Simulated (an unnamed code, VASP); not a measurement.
**Sr3Hf: VASP beside the unnamed code**

```xyz
4
Lattice="0.0000 4.3227 4.3227 4.3227 0.0000 4.3227 4.3227 4.3227 0.0000" Properties=species:S:1:pos:R:3 pbc="T T T"
Sr    6.4840    6.4840    6.4840
Sr    4.3227    4.3227    4.3227
Sr    2.1613    2.1613    2.1613
Hf    0.0000    0.0000    0.0000
```

Alike in both runs: task relaxation of cell and atoms; functional PBE; k mesh 10 × 10 × 10; occupations gaussian, width 0.1 eV; no spin polarisation.

```csv
,VASP,unnamed code
version,VASP 6.6.1,unnamed code
potentials or method,"VASP PAW PBE potentials, release 64 (Sr_sv, Hf_pv)","scalar-relativistic, plane waves, PAW"
plane-wave cutoff (eV),600,420
valence electrons in the cell,40,56
```

```tsv
	VASP	unnamed code	unnamed code less VASP
gap on the k mesh at the Fermi level, each at its own relaxed structure (eV)	none	none	-
relaxed volume (Å³/atom)	40.39	40.39	0.000
relaxed length of the cell vector where the two differ most in proportion (Å)	6.113	6.113	0.0000
```

A gap of «none» marks a metal or a gap that the smearing closes. VASP's potentials hold 40 valence electrons a cell and the unnamed code's 56, so a difference there can come from the potentials and not from the codes.

Neither program's run includes spin-orbit coupling. Noted on VASP's run: the relaxation stopped at its first step, so nothing moved.

Time and hardware:

|  | VASP | unnamed code |
| --- | --- | --- |
| wall time | not given | 71 s |
| run on | 1 core | 1 thread |
| processor | Intel Xeon Platinum 8488C (Sapphire Rapids) | Intel Xeon at 2.5 GHz (Skylake/Cascade Lake) |
| launch command | `mpirun -np 1 vasp_std > vasp.out` | `dft run input.yaml --threads 1 --pin off --max-ram 2560MiB --backend cpu --events-out ev --progress --plain --runs-dir out` |

Each time is that of a single run on a host shared with other jobs, which can slow it. The unnamed code's time covers its whole relaxation, of 2 steps. The unnamed code was a development build. These times show the scale of the cost.
